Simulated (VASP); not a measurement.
# NaH (Fm-3m) in VASP: a series of runs

The runs below take NaH through single point, with r2SCAN, PBE-based screened hybrid with 40 % exact exchange, PBE-based global hybrid with 10 % exact exchange.

Program: VASP 6.6.1. These are calculated values, not measurements. Logs are shortened: lines on timing, memory, paths and dates and some standing lists are left out, and cuts for length are marked.

### 1 The cell of the first run

The structure is cubic, space group Fm-3m (No. 225). Conventional cell: a = 4.795 Å, b = 4.795 Å, c = 4.795 Å, α = 90.00°, β = 90.00°, γ = 90.00°. Na (site symmetry m-3m) has 6 H at 2.40 Å within 3.2 Å. H (site symmetry m-3m) has 6 Na at 2.40 Å within 3.2 Å.

### 2 Single point, r2SCAN

Contents of POSCAR:

```
NaH
1.0
    0.0000000000      2.3975122917      2.3975122917
    2.3975122917      0.0000000000      2.3975122917
    2.3975122917      2.3975122917      0.0000000000
Na H
1 1
Direct
    0.0000000000      0.0000000000      0.0000000000
    0.5000000000      0.5000000000      0.5000000000
```

Contents of INCAR.step1:

```
SYSTEM = NaH
  PREC = Accurate
  ENCUT = 550
  ISMEAR = 1
  SIGMA = 0.2
  LREAL = .FALSE.
  LASPH = .TRUE.
  NELM = 120
  NBANDS = 11
  GGA = PE
  ALGO = Normal
  EDIFF = 1E-5
  LWAVE = .TRUE.
  LCHARG = .FALSE.
  GGA_COMPAT = .FALSE.
```

Contents of INCAR.step2:

```
SYSTEM = NaH
  PREC = Accurate
  ENCUT = 550
  EDIFF = 1E-6
  ISMEAR = 1
  SIGMA = 0.2
  LREAL = .FALSE.
  LASPH = .TRUE.
  NELM = 120
  ALGO = Normal
  ISIF = 2
  LWAVE = .FALSE.
  LCHARG = .TRUE.
  METAGGA = R2SCAN
  LMIXTAU = .TRUE.
  LELF = .TRUE.
  LVHAR = .TRUE.
  NBANDS = 11
  ISTART = 1
  GGA_COMPAT = .FALSE.
```

Contents of KPOINTS:

```
Automatic mesh
0
G
  6 6 6
  0 0 0
```

Potentials or basis: VASP PAW PBE potentials, release 64 (Na_pv, H).

Launch:

```bash
$ cat potpaw_PBE.64/Na_pv/POTCAR potpaw_PBE.64/H/POTCAR > POTCAR
$ cp INCAR.step1 INCAR
$ mpirun -np 1 vasp_std > vasp.out
$ cp INCAR.step2 INCAR
$ mpirun -np 1 vasp_std > vasp.out
```

OUTCAR:

```text
SYSTEM = NaH
   PREC = Accurate
   ENCUT = 550
   EDIFF = 1E-6
   ISMEAR = 1
   LREAL = .FALSE.
   LASPH = .TRUE.
   NELM = 120
   ISIF = 2
   METAGGA = R2SCAN
   ISTART = 1

 ion  position               nearest neighbor table
   1  0.000  0.000  0.000-
   2  0.500  0.500  0.500-

  LATTYP: Found a face centered cubic cell.
 ALAT       =     4.7950245834

  Lattice vectors:

 A1 = (   0.0000000000,   2.3975122917,   2.3975122917)
 A2 = (   2.3975122917,   0.0000000000,   2.3975122917)
 A3 = (   2.3975122917,   2.3975122917,   0.0000000000)

Analysis of symmetry for initial positions (statically):
=====================================================================
 Subroutine PRICEL returns:
 Original cell was already a primitive cell.

 Routine SETGRP: Setting up the symmetry group for a
 face centered cubic supercell.

 Subroutine GETGRP returns: Found 48 space group operations
 (whereof 48 operations were pure point group operations)
 out of a pool of 48 trial point group operations.

The static configuration has the point symmetry O_h .

Analysis of symmetry for dynamics (positions and initial velocities):
=====================================================================
 Subroutine PRICEL returns:
 Original cell was already a primitive cell.

 Routine SETGRP: Setting up the symmetry group for a
 face centered cubic supercell.

 Subroutine GETGRP returns: Found 48 space group operations
 (whereof 48 operations were pure point group operations)
 out of a pool of 48 trial point group operations.

The dynamic configuration has the point symmetry O_h .

 Subroutine INISYM returns: Found 48 space group operations
 (whereof 48 operations are pure point group operations),
 and found     1 'primitive' translations

----------------------------------------------------------------------------------------

                                     Primitive cell

  volume of cell :      27.5621

  direct lattice vectors                    reciprocal lattice vectors
     0.000000000  2.397512292  2.397512292    -0.208549504  0.208549504  0.208549504
     2.397512292  0.000000000  2.397512292     0.208549504 -0.208549504  0.208549504
     2.397512292  2.397512292  0.000000000     0.208549504  0.208549504 -0.208549504

  length of vectors
     3.390594399  3.390594399  3.390594399     0.361218337  0.361218337  0.361218337

[... 77 lines left out ...]
   ISIF   =      2    stress and relaxation
   ISYM   =      2    0-nonsym 1-usesym 2-fastsym
   POTIM  = 0.5000    time-step for ionic-motion
   TEBEG  =    0.0;   TEEND  =   0.0 temperature during run
   PSTRESS=    0.0 pullay stress
   NELECT =       8.0000    total number of electrons
   NUPDOWN=      -1.0000    fix difference up-down
   EMIN   =  10.00;   EMAX   =-10.00  energy-range for DOS
   EFERMI =   0.00;   METHOD = LEGACY
   ISMEAR =     1;   SIGMA  =   0.20  broadening in eV -4-tet -1-fermi 0-gaus
   EFERMI_NEDOS =   21; number of points for ismear=-14 and -15
   IALGO  =     38    algorithm
   IMIX   =      4    mixing-type and parameters
     AMIX     =   0.40;   BMIX     =  1.00
     AMIX_MAG =   1.60;   BMIX_MAG =  1.00
  volume/ion in A,a.u.               =      13.78        93.00
  Fermi-wavevector in a.u.,A,eV,Ry     =   1.083929  2.048328 15.985500  1.174901
  Thomas-Fermi vector in A             =   2.220006
   LORBIT       =      0    0 simple, 1 ext, 2 COOP (PROOUT), +10 PAW based schemes
   METAGGA = R2SCAN    functional components
   LHFCALC =     F    Hartree Fock is set to
   AEXX    =    0.0000 exact exchange contribution
   IVDW    =     0    specifies the selected vdW correction
   LEPSILON=     F    determine dielectric tensor
   LRPA    =     F    only Hartree local field effects (RPA)
 non-spin polarized calculation
 Methfessel and Paxton  Order N= 1 SIGMA  =   0.20
  energy-cutoff  :      550.00
  volume of cell :       27.56
 maximum number of plane-waves:       869
 NGX is ok and might be reduce to    28

 number of electron       7.9999992 magnetization

 Free energy of the ion-electron system (eV)
  ---------------------------------------------------
  ext. energy  EPLUGINS =         0.00000000
  ---------------------------------------------------
  free energy    TOTEN  =        -7.60212916 eV

  energy without entropy =       -7.60480014  energy(sigma->0) =       -7.60301949

 E-fermi :  -1.3039     XC(G=0):  -8.2239

 val. band max:       -1.4275926247   @ k =  -0.3333   0.5000   0.1667
 cond. band min:       3.0294803297   @ k =   0.5000   0.0000   0.0000
 fundamental gap:      4.4570729544
 Fermi energy:        -1.3038545662

 k-point     1 :       0.0000    0.0000    0.0000
  band No.  band energies     occupation
      1     -24.2382      2.00000
      2     -24.2382      2.00000
      3     -24.2382      2.00000
      4      -4.9980      2.00000
      5      10.2722      0.00000
      6      15.1477      0.00000
      7      15.1477      0.00000
      8      15.1477      0.00000
      9      16.1297      0.00000
     10      16.1297      0.00000
     11      16.1297      0.00000
[... 197 lines left out ...]
 k-point    16 :      -0.3333    0.5000    0.1667
  band No.  band energies     occupation
      1     -24.3095      2.00000
      2     -24.2834      2.00000
      3     -24.2721      2.00000
      4      -1.4276      1.85645
      5       4.4958      0.00000
      6       6.4361      0.00000
      7       8.3320      0.00000
      8      14.5809      0.00000
      9      15.1528      0.00000
     10      20.7803      0.00000
     11      20.8044      0.00000

------------------------ aborting loop because EDIFF is reached ----------------------------------------

  FORCE on cell =-STRESS in cart. coord.  units (eV):
  Direction    XX          YY          ZZ          XY          YZ          ZX
  --------------------------------------------------------------------------------------
  -------------------------------------------------------------------------------------
  Total       -0.0502781     -0.0502781     -0.0502781      0.0000000     -0.0000000     -0.0000000
  in kB       -2.9226480     -2.9226480     -2.9226480      0.0000000     -0.0000000     -0.0000000
  external PRESSURE =      -2.9226480 kB  Pullay stress =       0.0000000 kB

 VOLUME and BASIS-vectors are now :
 -----------------------------------------------------------------------------
  energy-cutoff  :      550.00
  volume of cell :       27.56
      direct lattice vectors                 reciprocal lattice vectors
     0.000000000  2.397512292  2.397512292    -0.208549504  0.208549504  0.208549504
     2.397512292  0.000000000  2.397512292     0.208549504 -0.208549504  0.208549504
     2.397512292  2.397512292  0.000000000     0.208549504  0.208549504 -0.208549504

 POSITION                                       TOTAL-FORCE (eV/Angst)
 -----------------------------------------------------------------------------------
      0.00000      0.00000      0.00000         0.000000     -0.000000     -0.000000
      2.39751      2.39751      2.39751        -0.000000      0.000000      0.000000
 -----------------------------------------------------------------------------------
    total drift:                               -0.000000     -0.000000     -0.000000

  FREE ENERGIE OF THE ION-ELECTRON SYSTEM (eV)
  ---------------------------------------------------
  free  energy   TOTEN  =        -7.6021291576 eV

  energy  without entropy=       -7.6048001399  energy(sigma->0) =       -7.60301949
```

OSZICAR.step1:

```text
N       E                     dE             d eps       ncg     rms          rms(c)
DAV:   1     0.398351880073E+02    0.39835E+02   -0.45235E+03   352   0.751E+02
DAV:   2    -0.399559161530E+01   -0.43831E+02   -0.41970E+02   364   0.199E+02
DAV:   3    -0.550445520085E+01   -0.15089E+01   -0.15067E+01   408   0.351E+01
DAV:   4    -0.551454502091E+01   -0.10090E-01   -0.10088E-01   434   0.282E+00
DAV:   5    -0.551463025643E+01   -0.85236E-04   -0.85235E-04   391   0.267E-01    0.320E+00
DAV:   6    -0.517478018704E+01    0.33985E+00   -0.32558E-01   394   0.281E+00    0.149E+00
DAV:   7    -0.508104060892E+01    0.93740E-01   -0.32482E-01   391   0.218E+00    0.348E-01
DAV:   8    -0.508560303460E+01   -0.45624E-02   -0.98605E-03   379   0.971E-01    0.671E-02
DAV:   9    -0.508555736327E+01    0.45671E-04   -0.11292E-03   417   0.360E-01    0.231E-02
DAV:  10    -0.508554189295E+01    0.15470E-04   -0.59852E-05   391   0.498E-02    0.425E-03
DAV:  11    -0.508554482317E+01   -0.29302E-05   -0.58632E-06   370   0.112E-02
   1 F= -.50855448E+01 E0= -.50863475E+01  d E =0.240817E-02
```

It took 50 s on 1 thread of Intel Xeon 8259CL, shared host; peak memory 0.16 GiB.

Results:

* Free energy: -7.6021 eV
* Pressure: -0.3 GPa
* Band gap on the k mesh: 4.46 eV (least direct gap 5.26 eV)

Levels at points of the mesh, in eV from the valence-band top:
```csv
k point,band 1,band 2,band 3,band 4,band 5,band 6,band 7,band 8
"(0.00, 0.00, 0.00)",-22.81,-22.81,-22.81,-3.57,11.70,16.58,16.58,16.58
"(0.50, 0.00, 0.00)",-22.91,-22.82,-22.82,-0.80,4.46,11.90,14.11,14.11
"(0.50, 0.50, 0.00)",-22.89,-22.84,-22.84,-0.13,5.29,10.84,11.58,11.58
```

Caveat: the structure was generated, so it needn't be the stable form of NaH; the PAW data sets were made with another functional, which shifts forces and pressure a little. A k mesh can miss the band edges.

(Part 1 of 3 ends here.)
